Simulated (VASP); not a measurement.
Input of a VASP 6.6.1 run:

INCAR

```
SYSTEM = MgSe
PREC = Accurate ; ENCUT = 600
EDIFF = 1E-6 ; ISMEAR = -1
SIGMA = 0.05 ; LREAL = .FALSE.
LASPH = .TRUE. ; NELM = 120
ALGO = Normal ; ISIF = 2
LWAVE = .FALSE. ; LCHARG = .FALSE.
GGA = PE ; IVDW = 13
NBANDS = 11 ; GGA_COMPAT = .FALSE.
```

KPOINTS

```
Automatic mesh
0
G
  7 7 10
  0 0 0
```

File POSCAR:

```
MgSe
1.0
    3.7545917656     -0.0000000024      0.0000000000
   -1.8772958807      3.2515718510      0.0000000000
    0.0000000000      0.0000000000      3.4547762572
Mg Se
1 1
Direct
    0.0000000000      0.0000000000      0.0000000000
    0.6666666667      0.3333333333      0.5000000000
```

Potentials or basis: VASP PAW PBE potentials, release 64 (Mg, Se).

The run is started by

```bash
$ cat potpaw_PBE.64/Mg/POTCAR potpaw_PBE.64/Se/POTCAR > POTCAR
$ mpirun -np 1 vasp_std > vasp.out
```

(1) Predict the dispersion energy per atom.

(2) Estimate the band gap on the k mesh.

Results:

(1) -0.289 eV.

(2) 0.65 eV, indirect (least direct gap 1.60 eV).

Time and hardware: the PBE+D4 single point behind this (2 atoms in its input) took 17 s on one MPI rank of Intel Xeon Platinum 8375C (Ice Lake). The host was shared with other jobs.
